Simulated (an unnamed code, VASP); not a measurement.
**InP: VASP beside the unnamed code**

File INCAR:

```
SYSTEM = InP
  PREC = Accurate
  ENCUT = 500
  EDIFF = 1E-6
  ISMEAR = 0
  SIGMA = 0.01
  LREAL = .FALSE.
  LASPH = .TRUE.
  NELM = 120
  ALGO = Normal
  ISIF = 2
  LWAVE = .FALSE.
  LCHARG = .FALSE.
  NBANDS = 16
  GGA_COMPAT = .FALSE.
```

The input KPOINTS:

```
regular mesh
0
G
  8 8 8
  0 0 0
```

POSCAR

```
InP
1.0
    0.0000000000      2.9136593883      2.9136593883
    2.9136593883      0.0000000000      2.9136593883
    2.9136593883      2.9136593883      0.0000000000
In P
1 1
Direct
    0.0000000000      0.0000000000      0.0000000000
    0.7500000000      0.7500000000      0.7500000000
```

Input for the unnamed code:

```yaml
crystal:
  lattice:
    - [0.0, 2.91365938834, 2.91365938834]
    - [2.91365938834, 0.0, 2.91365938834]
    - [2.91365938834, 2.91365938834, 0.0]
  atoms:
    - { symbol: In, position: [0.0, 0.0, 0.0] }
    - { symbol: P, position: [0.75, 0.75, 0.75] }
kpoints:
  mp_grid: { grid: [8, 8, 8] }
scf:
  occupations: { method: fixed }
  convergence: { dr2_threshold: 1.0e-10 }
hamiltonian:
  xc: lda
  pseudopotentials: { kind: paw }
output:
  forces: true
  stress: true
  eigenstates:
    kpoints:
      - [0.0, 0.0, 0.0]
      - [0.0, -0.5, 0.0]
      - [-0.5, 0.0, 0.0]
      - [0.0, 0.0, -0.5]
      - [-0.5, -0.5, -0.5]
      - [0.5, 0.5, 0.0]
      - [0.5, 0.0, 0.5]
      - [0.0, 0.5, 0.5]
  eigenvalues: true
```

Change from the starting cell: unstrained, PAW files.

Alike in both runs: task single point; functional LDA; k mesh 8 × 8 × 8; no spin polarisation.

|  | VASP | unnamed code |
| --- | --- | --- |
| version | VASP 6.6.1 | unnamed code |
| potentials or method | VASP PAW LDA potentials, release 64 (In_d, P) | PAW with the unnamed code's default frozen-core files, scalar-relativistic |
| plane-wave cutoff (eV) | 500 | 420 |
| occupations | gaussian, width 0.01 eV | fixed |
| valence electrons in the cell | 18 | 18 |

The unnamed code gave:

| Quantity | Value |
| --- | --- |
| gap on the k mesh at the Fermi level (eV) | 0.58 |
| pressure (GPa) | 0.0 |

Q: What did VASP give for the same quantities?

A: gap on the k mesh at the Fermi level (eV): 0.60; pressure (GPa): 0.0.

LDA's correlation is that of Perdew and Zunger in VASP and of Perdew and Wang (1992) in the unnamed code.

How long it took:

|  | VASP | unnamed code |
| --- | --- | --- |
| wall time | not given | 3.2 s |
| run on | 1 core | 1 thread |
| processor | Intel Xeon Platinum 8259CL (Skylake/Cascade Lake) | Arm Neoverse V2 |
| launch command | `mpirun -np 1 vasp_std > vasp.out` | `dft run input.yaml --threads 1 --pin off --max-ram 3072MiB --backend cpu --events-out ev --progress --plain --runs-dir out` |

Each run was timed once on a host shared with other jobs, which can slow it. A run may also have computed things that aren't shown. The unnamed code was a development build. These times show the scale of the cost.
